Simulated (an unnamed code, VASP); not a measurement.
## MoH3 in VASP and in the unnamed code

```
H Mo
1.0
     3.52945    0.00000    0.00000
     0.00000    3.52945    0.00000
     0.00000    0.00000    3.52945
H Mo
3 1
Direct
  0.00000 0.50000 0.50000
  0.50000 0.00000 0.50000
  0.50000 0.50000 0.00000
  0.00000 0.00000 0.00000
```

Change from the starting cell: species swapped into the Gd3Ga type (Pm-3m, No. 221).

Alike in both runs: task relaxation of cell and atoms; functional PBE; k mesh 6 × 6 × 6; occupations gaussian, width 0.1 eV; no spin polarisation.

|  | VASP | unnamed code |
| --- | --- | --- |
| version | VASP 6.6.1 | unnamed code |
| potentials or method | VASP PAW PBE potentials, release 64 (H, Mo_sv), cutoff 600 eV | scalar-relativistic, plane waves, PAW |
| valence electrons in the cell | 17 | 17 |

```csv
,VASP,unnamed code,unnamed code less VASP
"gap on the k mesh at the Fermi level, each at its own relaxed structure (eV)",none,none,-
relaxed volume (Å³/atom),6.15,6.14,-0.013
relaxed cell length with the largest relative difference (Å),2.909,2.907,-0.0020
```

A gap of «none» marks a metal or a gap that the smearing closes.

Noted on VASP's run: the volume moved by over 15 %.

Time and hardware:

- unnamed code: 8.7 s of wall time on 1 thread of an Intel Xeon at 2.7 GHz, started by `dft run input.yaml --threads 1 --pin off --max-ram 2560MiB --backend cpu --events-out ev --progress --plain --runs-dir out`.

Each run was timed once on a shared host, so it is rough. The unnamed code's time covers its whole relaxation, of 7 steps. The unnamed code was a development build. These times show the scale of the cost.
